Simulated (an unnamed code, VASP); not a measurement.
## One calculation of WSeS, two programs

```xyz
3
Lattice="3.1524 0.0000 0.0000 -1.5762 2.7301 0.0000 0.0000 0.0000 24.5400" Properties=species:S:1:pos:R:3 pbc="T T T"
S     0.0000    0.0000   13.5957
W     0.0000    1.8201   15.1407
Se    0.0000    0.0000   16.8650
```

Alike in both runs: task single point; functional PBEsol; dispersion D3(BJ); k mesh 12 × 12 × 1; occupations gaussian, width 0.04 eV; no spin polarisation.

```csv
,VASP,unnamed code
version,VASP 6.6.1,unnamed code
potentials or method,"VASP PAW PBE potentials, release 64 (S, W_sv, Se), cutoff 400 eV","scalar-relativistic, plane waves, PAW"
valence electrons in the cell,26,36
```

The unnamed code gave:

| Quantity | Value |
| --- | --- |
| gap on the k mesh at the Fermi level (eV) | 1.75 |
| least direct gap on the mesh (eV) | 2.07 |
| rms of the force components (eV/Å) | 0.051 |

**Question.** Estimate VASP's values.

**Answer.** gap on the k mesh at the Fermi level (eV): 1.75; least direct gap on the mesh (eV): 2.07; rms of the force components (eV/Å): 0.057.

VASP's potentials were made for PBE, not for PBEsol. Atom by atom the forces differ by 0.028 eV/Å (rms over components). VASP's potentials hold 26 valence electrons a cell and the unnamed code's 36, so a difference there can come from the potentials and not from the codes. The unnamed code's warnings: xc potential rough in thin density.

Spin-orbit coupling is off throughout.

Time and hardware:

|  | VASP | unnamed code |
| --- | --- | --- |
| wall time | not given | 12 s |
| run on | 1 core | 2 threads |
| processor | Intel Xeon Platinum 8259CL (Skylake/Cascade Lake) | Arm Neoverse N1 |
| launch command | `mpirun -np 1 vasp_std > vasp.out` | `dft run input.yaml --threads 2 --pin off --max-ram 5120MiB --backend cpu --events-out ev --progress --plain --runs-dir out` |

Each run was timed once on a shared host, so it is rough. A time includes anything else that the run computed. The unnamed code was a development build. These times show the scale of the cost.
